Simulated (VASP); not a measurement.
A run of VASP 6.6.1:

File INCAR:

```
SYSTEM = Ge2Sb2Te5
  ALGO = Normal
  EDIFF = 1E-6
  ENCUT = 520
  GGA = RE
  ISIF = 2
  ISMEAR = -1
  IVDW = 12
  LASPH = .True.
  LCHARG = .False.
  LREAL = .False.
  LWAVE = .False.
  NBANDS = 44
  NELM = 60
  PREC = Accurate
  SIGMA = 0.05
```

Contents of KPOINTS:

```
k-points
0
Gamma
  5 5 4
  0 0 0
```

File POSCAR:

```
Ge2Sb2Te5
1.0
    6.7723850541     -3.0513609901     -0.0378362652
    6.7723850541      3.0513609901     -0.0378362652
   -6.8021888276      0.0000000000      6.7485486493
Te Sb Ge
5 2 2
Direct
    0.6101322838      0.6101322838      0.4182364915
    0.8036415420      0.8036415420      0.1852787400
   -0.0085805200     -0.0085805200     -0.0094975046
    0.2074383737      0.2074383737      0.8019567921
    0.4181512836      0.4181512836      0.6072148797
    0.8908058025      0.8908058025      0.5681901479
    0.1177985438      0.1177985438      0.4225148574
    0.2695303724      0.2695303724      0.1877743193
    0.4910823182      0.4910823182      0.0183312768
```

Potentials or basis: VASP PAW PBE potentials, release 64 (Te, Sb, Ge_d).

Launch:

```console
$ cat potpaw_PBE.64/Te/POTCAR potpaw_PBE.64/Sb/POTCAR potpaw_PBE.64/Ge_d/POTCAR > POTCAR
$ mpirun -np 1 vasp_std > vasp.out
```

Hardware: 1 thread of Intel(R) Xeon(R) Processor (Emerald Rapids), on a shared host.

**Question.** How long does it take, and how much memory?

**Answer.** Run time: 17 min on 1 thread of Intel(R) Xeon(R) Processor (Emerald Rapids) (shared host), peak memory 0.71 GiB. Counts: scf iterations 14, k points 33.
